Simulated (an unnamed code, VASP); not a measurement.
**LiHF2: VASP beside the unnamed code**

File INCAR:

```
  ALGO = Normal
  EDIFF = 1E-6
  ENCUT = 520
  ISIF = 2
  ISMEAR = -1
  LASPH = True
  LCHARG = False
  LREAL = False
  LWAVE = False
  NBANDS = 17
  NELM = 80
  PREC = Accurate
  SIGMA = 0.03
```

The input KPOINTS:

```
k-points
0
Gamma
  8 8 8
```

File POSCAR:

```
LiHF2
1.0
    1.4669835874      0.8469633691      4.3666887241
   -1.4669835874      0.8469633691      4.3666887241
    0.0000000000     -1.6939267382      4.3666887241
Li H F
1 1 2
Direct
    0.0000000000      0.0000000000      0.0000000000
    0.5052018872      0.5052018872      0.5052018872
    0.4080999928      0.4080999928      0.4080999928
    0.5866981200      0.5866981200      0.5866981200
```

Input for the unnamed code:

```yaml
crystal:
  lattice:
    - [1.4669835874, 0.8469633691, 4.3666887241]
    - [-1.4669835874, 0.8469633691, 4.3666887241]
    - [0.0, -1.6939267382, 4.3666887241]
  atoms:
    - { symbol: Li, position: [0.0, 0.0, 0.0] }
    - { symbol: H, position: [0.5052018872, 0.5052018872, 0.5052018872] }
    - { symbol: F, position: [0.4080999928, 0.4080999928, 0.4080999928] }
    - { symbol: F, position: [0.58669812, 0.58669812, 0.58669812] }
kpoints:
  mp_grid: { grid: [8, 8, 8] }
scf:
  occupations: { method: fermi_dirac, width: 0.03 }
hamiltonian:
  xc: lda
  pseudopotentials: { kind: paw }
output:
  forces: true
  stress: true
  eigenvalues: true
  populations: true
```

Change from the starting cell: shortest bond scaled by 1.12, PAW files.

Alike in both runs: task single point; functional LDA; k mesh 8 × 8 × 8; occupations fermi-dirac, width 0.03 eV; no spin polarisation.

|  | VASP | unnamed code |
| --- | --- | --- |
| version | VASP 6.6.1 | unnamed code |
| potentials or method | VASP PAW LDA potentials, release 64 (Li_sv, H, F) | PAW with the unnamed code's default frozen-core files, scalar-relativistic |
| plane-wave cutoff (eV) | 520 | 420 |
| valence electrons in the cell | 18 | 18 |

|  | VASP | unnamed code | unnamed code less VASP |
| --- | --- | --- | --- |
| gap on the k mesh at the Fermi level (eV) | 7.62 | 7.66 | +0.034 |
| rms of the force components (eV/Å) | 0.339 | 0.322 | -0.0170 |

LDA's correlation is that of Perdew and Zunger in VASP and of Perdew and Wang (1992) in the unnamed code. Atom by atom the forces differ by 0.054 eV/Å (rms over components).

Noted on VASP's run: the cutoff is short for stress, so the pressure is rough.

Cost of the runs:

- unnamed code: 6.1 s of wall time on 1 thread of an Arm Neoverse N1, started by `dft run input.yaml --threads 1 --pin off --max-ram 3072MiB --backend cpu --events-out ev --progress --plain --runs-dir out`.

Each time is that of a single run on a host shared with other jobs, which can slow it. A time includes anything else that the run computed. The unnamed code was a development build.
